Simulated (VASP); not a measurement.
Here is a VASP 6.6.1 calculation.

The input INCAR:

```
PREC     = Accurate       # precision mode
ENCUT    = 500            # plane-wave cutoff, eV
EDIFF    = 1E-7           # SCF threshold, eV
ISMEAR   = 0              # smearing method
SIGMA    = 0.1            # smearing width, eV
LREAL    = F              # projectors in reciprocal space
LASPH    = T              # aspherical terms in the spheres
NELM     = 200            # most SCF steps
ALGO     = Normal         # electronic algorithm
ISIF     = 3              # what is computed and relaxed
LWAVE    = F              # write WAVECAR
LCHARG   = F              # write CHGCAR
GGA      = PE             # functional
IBRION   = 2              # ionic algorithm
NSW      = 100            # ionic steps
EDIFFG   = -0.01          # ionic threshold
GGA_COMPAT= F            
NELMIN   = 4            
LMAXMIX  = 6              # l up to which the mixer works
```

The input KPOINTS:

```
Automatic mesh
0
Gamma
  8 8 4
```

POSCAR

```
CsNdBr4
1.0
    5.6566187912      0.0000000000      0.0000000000
    0.0000000000      5.6566187912      0.0000000000
    0.0000000000      0.0000000000     10.4853049068
Cs Nd Br
1 1 4
Direct
    0.0000000000      0.0000000000      0.0000000000
    0.5000000000      0.5000000000      0.5000000000
    0.0000000000      0.0000000000      0.6604344620
    0.0000000000      0.0000000000      0.3395655380
    0.5000000000      0.0000000000      0.0000000000
    0.0000000000      0.5000000000      0.0000000000
```

Potentials or basis: VASP PAW PBE potentials, release 64 (Cs_sv, Nd_3, Br), 4f in core.

Run with:

```console
$ cat potpaw_PBE.64/Cs_sv/POTCAR potpaw_PBE.64/Nd_3/POTCAR potpaw_PBE.64/Br/POTCAR > POTCAR
$ mpirun -np 1 vasp_std > vasp.out
```

Question: Predict the space group after relaxing (to 0.1 Å).

Answer: P4/mmm (No. 123).

Question: Predict the band gap on the k mesh.

Answer: Zero (bands 24 and 25 overlap by 0.02 eV).

Final structure:
```
CELL_PARAMETERS angstrom
5.77779 0.00000 0.00000
0.00000 5.77779 0.00000
0.00000 0.00000 10.68480
ATOMIC_POSITIONS crystal
Cs 0.00000 0.00000 0.00000
Nd 0.50000 0.50000 0.50000
Br 0.00000 0.00000 0.65944
Br 0.00000 0.00000 0.34056
Br 0.50000 0.00000 0.00000
Br 0.00000 0.50000 0.00000
```

Caveat: spin-orbit coupling is left out, which moves the levels of the heavy elements; the 4f electrons are frozen in the core, so they carry no moment and show no levels; the run has no spin polarisation. Spin polarisation is off, so any magnetic state and its effect on volume and gap are missing.

The PBE cell relaxation behind this (6 atoms in its input) needed 71 min of wall time on one MPI rank of Intel Xeon Platinum 8559C (Emerald Rapids). The host was shared with other jobs.
